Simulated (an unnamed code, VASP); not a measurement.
**FeO: VASP beside the unnamed code**

Contents of INCAR:

```
PREC = Accurate
ENCUT = 600
EDIFF = 1E-6
ISMEAR = 0
SIGMA = 0.05
LREAL = False
LASPH = True
NELM = 200
ALGO = Normal
ISIF = 2
LWAVE = False
LCHARG = False
ISPIN = 2
MAGMOM = 3.52 3.52 0.13 0.13
LORBIT = 11
LMAXMIX = 4
LDAU = True
LDAUTYPE = 2
LDAUL = 2 -1
LDAUU = 8 0
LDAUJ = 0 0
LDAUPRINT = 1
GGA = PE
NBANDS = 26
GGA_COMPAT = False
```

File KPOINTS:

```
regular mesh
0
Gamma
  8 8 8
```

Contents of POSCAR:

```
FeO
1.0
    0.0000000000      2.1554001600      2.1554001600
    4.3108003200      2.1554001600      2.1554001600
    4.3108003200      4.3108003200      0.0000000000
Fe O
2 2
Direct
    0.0000000000      0.0000000000      0.0000000000
    0.0000000000      0.0000000000      0.5000000000
    0.5000000000      0.5000000000      0.0000000000
    0.5000000000      0.5000000000      0.5000000000
```

Input for the unnamed code:

```yaml
crystal:
  lattice:
    - [0.0, 2.15540016, 2.15540016]
    - [4.31080032, 2.15540016, 2.15540016]
    - [4.31080032, 4.31080032, 0.0]
  atoms:
    - { symbol: Fe, position: [0.0, 0.0, 0.0], spin: 2.0 }
    - { symbol: O, position: [0.5, 0.5, 0.0] }
    - { symbol: Fe, position: [0.0, 0.0, 0.5], spin: 2.0 }
    - { symbol: O, position: [0.5, 0.5, 0.5] }
basis:
  ecutwfc: 420
  ecutrho_ratio: 4
kpoints:
  mp_grid: { grid: [8, 8, 8] }
hamiltonian:
  xc: pbe
  hubbard:
    sites: [{ site: 0, l: d, u_eff: 8.0 }, { site: 2, l: d, u_eff: 8.0 }]
scf:
  occupations: { method: gaussian, width: 0.05 }
  lower_state_search: "off"
  max_iter: 150
output:
  forces: true
  stress: true
  eigenvalues: true
  populations: true
  hubbard: { sites: [{ site: 0, l: d }, { site: 2, l: d }] }
magnetization:
  spin_polarized: true
  initial_magnetization: 4.0
  spin_locking: { lock_magnetization: soft, n_iters: 6 }
```

Alike in both runs: task single point; functional PBE; k mesh 8 × 8 × 8; occupations gaussian, width 0.05 eV; collinear spin; Hubbard terms Fe d U = 8.0 eV.

|  | VASP | unnamed code |
| --- | --- | --- |
| version | VASP 6.6.1 | unnamed code |
| potentials or method | VASP PAW PBE potentials, release 64 (Fe, O) | scalar-relativistic, plane waves, PAW |
| plane-wave cutoff (eV) | 600 | 420 |
| valence electrons in the cell | 28 | 44 |

|  | VASP | unnamed code | unnamed code less VASP |
| --- | --- | --- | --- |
| pressure (GPa) | -3.2 | 19.4 | +22.60 |
| net moment per atom (μB) | 2.01 | 2.00 | -0.006 |
| size of the moment on the site where the two differ most (μB) | 4.02 | 3.52 | -0.497 |

Site moments also hang on the region over which each program counts them. The programs project onto different local orbitals, so the same U acts differently, and such runs can settle in different states. VASP's potentials hold 28 valence electrons a cell and the unnamed code's 44, so a difference there can come from the potentials and not from the codes. The unnamed code's warnings: stress scf threshold loose.

Run times:

- unnamed code: 12 s of wall time on 2 threads of an Arm Neoverse V1, started by `dft run input.yaml --threads 2 --pin off --max-ram 3072MiB --backend cpu --events-out ev --progress --plain --runs-dir out`.

Each run was timed once on a shared host, so it is rough. A run may also have computed things that aren't shown. The unnamed code was a development build. These times show the scale of the cost.
